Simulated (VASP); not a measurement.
# H3C4S4N in VASP: further runs

The runs below take H3C4S4N through single point, with PBE+D3(BJ).

Program: VASP 6.6.1. These are calculated values, not measurements. Logs are shortened: lines on timing, memory, paths and dates and some standing lists are left out, and cuts for length are marked.

## (1) The cell of the first run

The cell holds a disordered packing, 36 atoms: a = 9.513 Å, b = 9.513 Å, c = 9.513 Å, α = 90.00°, β = 90.00°, γ = 90.00°.

## (2) Single point, PBE+D3(BJ)

Contents of INCAR:

```
PREC = Accurate
ENCUT = 520
EDIFF = 1E-6
ISMEAR = -1
SIGMA = 0.02
LREAL = Auto
LASPH = True
NELM = 60
ALGO = Normal
ISIF = 2
LWAVE = False
LCHARG = False
GGA = PE
IVDW = 12
NBANDS = 96
```

Contents of KPOINTS:

```
Automatic mesh
0
Gamma
  1 1 1
```

Contents of POSCAR:

```
H3C4S4N
1.0
    9.5133700000      0.0000000000      0.0000000000
    0.0000000000      9.5133700000      0.0000000000
    0.0000000000      0.0000000000      9.5133700000
C N H S
12 3 9 12
Direct
    0.2169893529      0.7273342675      0.9820284505
    0.1426098218      0.6242582807      0.8950771388
    0.2973184056      0.2704299318      0.8962228947
    0.3085447113      0.1574520911      0.9896703271
    0.3713615680      0.9121583624      0.3621429630
    0.4405378956      0.7729017162      0.3635830416
    1.0447086574      0.0092921856      0.7851476396
    0.0096285543      0.3508956342      0.3064844529
    0.7020120105      0.4418518359      0.7721133521
    0.8711634258      0.7051759786      0.1988359540
    0.5257653177      0.2978650047      0.3570133402
    0.6353794712      0.9963241207      0.6671558028
    0.0950346723      0.5644897655      0.7993171715
    0.3296938940      0.0538505283      1.0498487918
    0.5195319850      0.6767212880      0.3662214336
    0.3266875986      0.7052285363      0.9987733054
    0.1950518060      0.8203507274      0.9225122118
    0.1631072901      0.7410202694      1.0878794791
    0.3585269994      0.3688703372      0.9234792718
    0.3142734909      0.2224973905      0.7826458973
    0.1762256698      0.3055068814      0.8938367792
    0.2473256060      0.8982305955      0.3587267183
    0.3993117055      0.9731882603      0.4532042799
    0.3998057471      0.9636648212      0.2602652898
    0.9304168765      0.0224526114      0.9020778126
    1.1452829019     -0.0225472151      0.6538377042
    0.0160510944      0.3185937265      0.4669323279
    0.0157462603      0.3523987819      0.1366077426
    0.6974920559      0.5528219758      0.6572959950
    0.6719595685      0.3217682062      0.8852068195
    0.7517525335      0.6955369128      0.0724454110
    0.9215031056      0.7138374729      0.3546272246
    0.3921533589      0.2843997448      0.4531622338
    0.6570647415      0.3291893409      0.2703668626
    0.5184282752      0.9491484090      0.7804384776
    0.7447833943      1.0135840401      0.5440028087
```

Potentials or basis: VASP PAW PBE potentials, release 64 (C, N, H, S).

The run is started by

```console
cat potpaw_PBE.64/C/POTCAR potpaw_PBE.64/N/POTCAR potpaw_PBE.64/H/POTCAR potpaw_PBE.64/S/POTCAR > POTCAR
mpirun -np 1 vasp_gam > vasp.out
```

OUTCAR:

```text
PREC = Accurate
   ENCUT = 520
   EDIFF = 1E-6
   ISMEAR = -1
   LREAL = Auto
   LASPH = True
   NELM = 60
   ISIF = 2
   GGA = PE
   IVDW = 12
 IVDW          = 12

 ion  position               nearest neighbor table
   1  0.217  0.727  0.982-  17 1.07  16 1.08  18 1.14   2 1.47
   2  0.143  0.624  0.895-  13 1.17   1 1.47
   3  0.297  0.270  0.896-  19 1.13  20 1.18  21 1.20   4 1.40
   4  0.309  0.157  0.990-  14 1.16   3 1.40
   5  0.371  0.912  0.362-  23 1.08  24 1.12  22 1.19   6 1.48
   6  0.441  0.773  0.364-  15 1.18   5 1.48
   7  0.045  0.009  0.785-  25 1.56  26 1.60
   8  0.010  0.351  0.306-  27 1.56  28 1.62
   9  0.702  0.442  0.772-  29 1.52  30 1.60
  10  0.871  0.705  0.199-  32 1.56  31 1.66
  11  0.526  0.298  0.357-  34 1.53  33 1.57
  12  0.635  0.996  0.667-  36 1.58  35 1.61
  13  0.095  0.564  0.799-   2 1.17
  14  0.330  0.054  0.050-   4 1.16
  15  0.520  0.677  0.366-   6 1.18
  16  0.327  0.705  0.999-   1 1.08
  17  0.195  0.820  0.923-   1 1.07
[... 17 lines left out ...]
  35  0.518  0.949  0.780-  12 1.61
  36  0.745  0.014  0.544-  12 1.58

  LATTYP: Found a simple cubic cell.
 ALAT       =     9.5133700000

  Lattice vectors:

 A1 = (   9.5133700000,   0.0000000000,   0.0000000000)
 A2 = (   0.0000000000,   9.5133700000,   0.0000000000)
 A3 = (   0.0000000000,   0.0000000000,   9.5133700000)

Analysis of symmetry for initial positions (statically):
=====================================================================
 Subroutine PRICEL returns:
 Original cell was already a primitive cell.

 Routine SETGRP: Setting up the symmetry group for a
 simple cubic supercell.

 Subroutine GETGRP returns: Found  1 space group operations
 (whereof  1 operations were pure point group operations)
 out of a pool of 48 trial point group operations.

The static configuration has the point symmetry C_1 .

Analysis of symmetry for dynamics (positions and initial velocities):
=====================================================================
 Subroutine PRICEL returns:
 Original cell was already a primitive cell.

 Routine SETGRP: Setting up the symmetry group for a
 simple cubic supercell.

 Subroutine GETGRP returns: Found  1 space group operations
 (whereof  1 operations were pure point group operations)
 out of a pool of 48 trial point group operations.
[... 145 lines left out ...]
   EDIFF  = 0.1E-05   stopping-criterion for ELM
   LREAL  =      T    real-space projection
   EDIFFG = 0.1E-04   stopping-criterion for IOM
   NSW    =      0    number of steps for IOM
   IBRION =     -1    ionic relax: 0-MD 1-quasi-New 2-CG
   NFREE  =      0    steps in history (QN), initial steepest desc. (CG)
   ISIF   =      2    stress and relaxation
   ISYM   =      2    0-nonsym 1-usesym 2-fastsym
   POTIM  = 0.5000    time-step for ionic-motion
   TEBEG  =    0.0;   TEEND  =   0.0 temperature during run
   PSTRESS=    0.0 pullay stress
   NELECT =     144.0000    total number of electrons
   NUPDOWN=      -1.0000    fix difference up-down
   EMIN   =  10.00;   EMAX   =-10.00  energy-range for DOS
   EFERMI =   0.00;   METHOD = LEGACY
   ISMEAR =    -1;   SIGMA  =   0.02  broadening in eV -4-tet -1-fermi 0-gaus
   EFERMI_NEDOS =   21; number of points for ismear=-14 and -15
   IALGO  =     38    algorithm
   IMIX   =      4    mixing-type and parameters
     AMIX     =   0.40;   BMIX     =  1.00
     AMIX_MAG =   1.60;   BMIX_MAG =  1.00
  volume/ion in A,a.u.               =      23.92       161.40
  Fermi-wavevector in a.u.,A,eV,Ry     =   0.901975  1.704486 11.069146  0.813559
  Thomas-Fermi vector in A             =   2.025122
   LORBIT       =      0    0 simple, 1 ext, 2 COOP (PROOUT), +10 PAW based schemes
   GGA     = PE    functional components
   LHFCALC =     F    Hartree Fock is set to
   AEXX    =    0.0000 exact exchange contribution
   IVDW    =    12    specifies the selected vdW correction
   LEPSILON=     F    determine dielectric tensor
   LRPA    =     F    only Hartree local field effects (RPA)
 non-spin polarized calculation
  energy-cutoff  :      520.00
  volume of cell :      861.00
 maximum number of plane-waves:     11516
 NGX is ok and might be reduce to    70
   NGX = 35   NGY = 35   NGZ = 35

 number of electron     144.0000001 magnetization

 Free energy of the ion-electron system (eV)
  ---------------------------------------------------
  ext. energy  EPLUGINS =         0.00000000
  ---------------------------------------------------
  free energy    TOTEN  =      -208.58117234 eV

  energy without entropy =     -208.58117234  energy(sigma->0) =     -208.58117234

 E-fermi :  -1.6811     XC(G=0):  -6.3987

 val. band max:       -2.1818644598   @ k =   0.0000   0.0000   0.0000
 cond. band min:       0.6100479535   @ k =   0.0000   0.0000   0.0000
 fundamental gap:      2.7919124133
 Fermi energy:        -1.6811091658

 k-point     1 :       0.0000    0.0000    0.0000
  band No.  band energies     occupation
      1     -18.7492      2.00000
      2     -18.4801      2.00000
      3     -18.1016      2.00000
      4     -17.2405      2.00000
      5     -17.0324      2.00000
      6     -16.9863      2.00000
[... 76 lines left out ...]
     83       1.6135      0.00000
     84       1.8637      0.00000
 [bands above 84 left out]

------------------------ aborting loop because EDIFF is reached ----------------------------------------

 Edisp (eV)   -2.97068

 E8    (eV) :    -0.9126

  FORCE on cell =-STRESS in cart. coord.  units (eV):
  Direction    XX          YY          ZZ          XY          YZ          ZX
  --------------------------------------------------------------------------------------
  -------------------------------------------------------------------------------------
  Total     -14.20639    -2.34065   -13.69362     0.06741    -3.57053     1.64501
  in kB     -26.43572    -4.35557   -25.48154     0.12543    -6.64417     3.06108
  external pressure =      -18.76 kB  Pullay stress =        0.00 kB

 VOLUME and BASIS-vectors are now :
 -----------------------------------------------------------------------------
  energy-cutoff  :      520.00
  volume of cell :      861.00
      direct lattice vectors                 reciprocal lattice vectors
     9.513370000  0.000000000  0.000000000     0.105115222  0.000000000  0.000000000
     0.000000000  9.513370000  0.000000000     0.000000000  0.105115222  0.000000000
     0.000000000  0.000000000  9.513370000     0.000000000  0.000000000  0.105115222

 POSITION                                       TOTAL-FORCE (eV/Angst)
 -----------------------------------------------------------------------------------
      2.06430      6.91940      9.34240        -2.015818     -0.709899      1.277363
      1.35670      5.93880      8.51520         0.745431      0.268651     -0.203147
      2.82850      2.57270      8.52610        -2.604986      1.665375     -2.469354
      2.93530      1.49790      9.41510         0.657471     -0.361118      0.245956
      3.53290      8.67770      3.44520        -2.120898     -1.502211     -1.403878
      4.19100      7.35290      3.45890         1.400276     -0.329384      0.320745
[... 28 lines left out ...]
      4.93200      9.02960      7.42460         1.548030      0.907736     -1.298054
      7.08540      0.12923      5.17530        -0.631366      0.264977      0.854355
 -----------------------------------------------------------------------------------
    total drift:                               -0.005535     -0.018079      0.027022

  FREE ENERGIE OF THE ION-ELECTRON SYSTEM (eV)
  ---------------------------------------------------
  free  energy   TOTEN  =      -211.5518554918 eV

  energy  without entropy=     -211.5518554918  energy(sigma->0) =     -211.55185549
```

OSZICAR:

```text
N       E                     dE             d eps       ncg     rms          rms(c)
DAV:   1     0.119550015320E+04    0.11955E+04   -0.66382E+04   192   0.130E+03
DAV:   2    -0.672333298125E+02   -0.12627E+04   -0.11959E+04   264   0.269E+02
DAV:   3    -0.220545136950E+03   -0.15331E+03   -0.15171E+03   232   0.103E+02
DAV:   4    -0.225559317773E+03   -0.50142E+01   -0.49709E+01   208   0.222E+01
DAV:   5    -0.225775395426E+03   -0.21608E+00   -0.21582E+00   264   0.409E+00    0.528E+01
DAV:   6    -0.210907988839E+03    0.14867E+02   -0.34535E+01   224   0.175E+01    0.270E+01
DAV:   7    -0.208784505099E+03    0.21235E+01   -0.89592E+00   232   0.987E+00    0.121E+01
DAV:   8    -0.208639313654E+03    0.14519E+00   -0.24006E+00   224   0.468E+00    0.370E+00
DAV:   9    -0.208592231969E+03    0.47082E-01   -0.33563E-01   224   0.173E+00    0.156E+00
DAV:  10    -0.208583280022E+03    0.89519E-02   -0.64109E-02   232   0.759E-01    0.833E-01
DAV:  11    -0.208582100797E+03    0.11792E-02   -0.80275E-03   224   0.286E-01    0.331E-01
DAV:  12    -0.208581753247E+03    0.34755E-03   -0.10342E-03   240   0.121E-01    0.133E-01
DAV:  13    -0.208581333963E+03    0.41928E-03   -0.72746E-04   248   0.996E-02    0.471E-02
DAV:  14    -0.208581221875E+03    0.11209E-03   -0.35723E-04   248   0.662E-02    0.327E-02
DAV:  15    -0.208581192335E+03    0.29540E-04   -0.75111E-05   232   0.285E-02    0.240E-02
DAV:  16    -0.208581180334E+03    0.12001E-04   -0.10416E-05   248   0.122E-02    0.147E-02
DAV:  17    -0.208581172826E+03    0.75072E-05   -0.12128E-05   232   0.129E-02    0.383E-03
DAV:  18    -0.208581172344E+03    0.48267E-06   -0.42116E-06   208   0.597E-03
   1 F= -.21155186E+03 E0= -.21155186E+03  d E =-.169741E-10
```

It took 2.8 min on 1 thread of Oxide Virtual Turin-like, shared host; peak memory 0.68 GiB.

Results:

| Quantity | Value |
| --- | --- |
| Free energy | -211.5519 eV |
| Pressure | -1.9 GPa |
| Largest force | 4.063 eV/Å |
| Band gap on the k mesh | 2.79 eV |
| Dispersion energy per atom | -0.083 eV |

Forces on the atoms (eV/Å):
```
C   -2.016 -0.710  1.277
C    0.745  0.269 -0.203
C   -2.605  1.665 -2.469
C    0.657 -0.361  0.246
C   -2.121 -1.502 -1.404
C    1.400 -0.329  0.321
C    0.130 -0.673 -1.197
C    0.477 -0.874 -2.043
C   -1.029 -2.098  1.825
C   -3.763 -0.159 -1.523
C   -1.451  0.156  1.204
C   -0.844 -1.194  0.335
N   -0.308 -0.460  0.166
N   -0.044 -0.843  0.821
N   -1.475  1.207 -0.080
H    0.569 -0.094 -0.121
H    0.475  1.142 -0.154
H    0.552 -0.204 -0.934
H   -0.303 -1.151 -0.434
H    0.153  1.189  1.797
H    2.180 -0.462 -0.018
H    2.113  0.237  0.115
H    0.261  0.340  0.440
H   -0.167 -0.032  0.650
S    0.567  0.175 -0.204
S   -0.779  0.522  1.420
S   -0.216  0.453 -0.224
S   -0.279  0.389  2.335
S    0.360  1.240 -1.197
S    0.681  0.863 -0.708
S    2.924  0.178  1.869
S    0.823  0.017 -0.329
S    0.306 -0.127 -0.280
S    1.106  0.058 -0.856
S    1.548  0.908 -1.298
S   -0.631  0.265  0.854
```

Levels at points of the mesh, in eV from the valence-band top:
| k point | band 68 | band 69 | band 70 | band 71 | band 72 | band 73 | band 74 | band 75 | band 76 | band 77 |
| --- | --- | --- | --- | --- | --- | --- | --- | --- | --- | --- |
| (0.00, 0.00, 0.00) | -0.16 | -0.14 | -0.08 | -0.03 | 0.00 | 2.79 | 2.95 | 3.12 | 3.25 | 3.33 |

Caveat: the k points lie up to 0.66 Å⁻¹ apart.

[end of part 1 of 2]
